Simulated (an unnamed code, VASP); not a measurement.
## Two plane-wave programs on Y

```xyz
8
Lattice="-3.5789 6.1988 0.0000 -7.1578 0.0000 0.0000 -3.5789 2.0663 5.8446" Properties=species:S:1:pos:R:3 pbc="T T T"
Y   -10.7367    6.1988    4.3835
Y    -7.1578    2.0663    1.4612
Y    -8.9472    5.1657    1.4612
Y    -8.9472    3.0994    4.3835
Y    -5.3683    5.1657    1.4612
Y    -5.3683    3.0994    4.3835
Y    -7.1578    6.1988    4.3835
Y    -3.5789    2.0663    1.4612
```

Alike in both runs: task single point; functional PBE; k mesh 4 × 4 × 4; occupations gaussian, width 0.2 eV; no spin polarisation.

|  | VASP | unnamed code |
| --- | --- | --- |
| version | VASP 6.6.1 | unnamed code |
| potentials or method | VASP PAW PBE potentials, release 64 (Y_sv) | scalar-relativistic, plane waves, PAW |
| plane-wave cutoff (eV) | 520 | 420 |
| valence electrons in the cell | 88 | 88 |

|  | VASP | unnamed code | unnamed code less VASP |
| --- | --- | --- | --- |
| gap on the k mesh at the Fermi level (eV) | none | none | - |
| pressure (GPa) | -0.1 | 0.0 | +0.11 |

A gap of «none» marks a metal or a gap that the smearing closes. The functional is the same, so the differences come from potentials, cutoffs and numerics.

Cost of the runs:

- unnamed code: 9.4 s of wall time on 1 thread of an Intel Xeon at 2.7 GHz, started by `dft run input.yaml --threads 1 --pin off --max-ram 2560MiB --backend cpu --events-out ev --progress --plain --runs-dir out`.

Each run was timed once on a host shared with other jobs, which can slow it. A time includes anything else that the run computed. The unnamed code was a development build. These times show the scale of the cost.
